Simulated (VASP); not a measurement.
The system is TiSe2.

```
Se Ti
1.0
     3.58253    0.00000    0.00000
    -1.79127    3.10256    0.00000
     0.00000    0.00000    6.08301
Se Ti
2 1
Cartesian
  1.7913 1.0342 4.5306
  0.0000 2.0684 1.5524
  0.0000 0.0000 0.0000
```

Base run:

| Property | Result |
| --- | --- |
| Program | VASP 6.6.1 |
| Functional | BLYP |
| Potentials or basis | VASP PAW PBE potentials, release 64 (Se, Ti_sv) |
| Cutoff | 500 eV |
| k mesh | 9 × 9 × 5 |
| Occupations | fermi-dirac, width 0.05 eV |
| Spin | no spin polarisation |

Its results: band gap on the k mesh zero (bands 12 and 13 overlap by 0.45 eV); pressure 2.7 GPa; largest force 0.160 eV/Å.

Problem. The run is repeated on the same cell with these changes: functional from BLYP to SVWN5. What comes out?

Solution. Band gap on the k mesh zero (bands 12 and 13 overlap by 0.54 eV); pressure -7.3 GPa; largest force 0.612 eV/Å.

SVWN5 binds more tightly than BLYP, so the same cell stands under less pressure.

Caveats: the PAW data sets were made with another functional, which shifts forces and pressure a little; this functional lacks dispersion, which binds the layers, so the pressure and a relaxed spacing across them are unreliable (at least some runs); the cell stands under tension (at least some runs).

Wall times with 3 atoms in the input: SVWN5 single point, 33 s; BLYP single point, 52 s. They ran on one MPI rank of AMD EPYC 9R45 (Zen 5). Launch command: `mpirun -np 1 vasp_std > vasp.out`. Each time covers all that its run computed. The hosts were shared, so the times are rough.
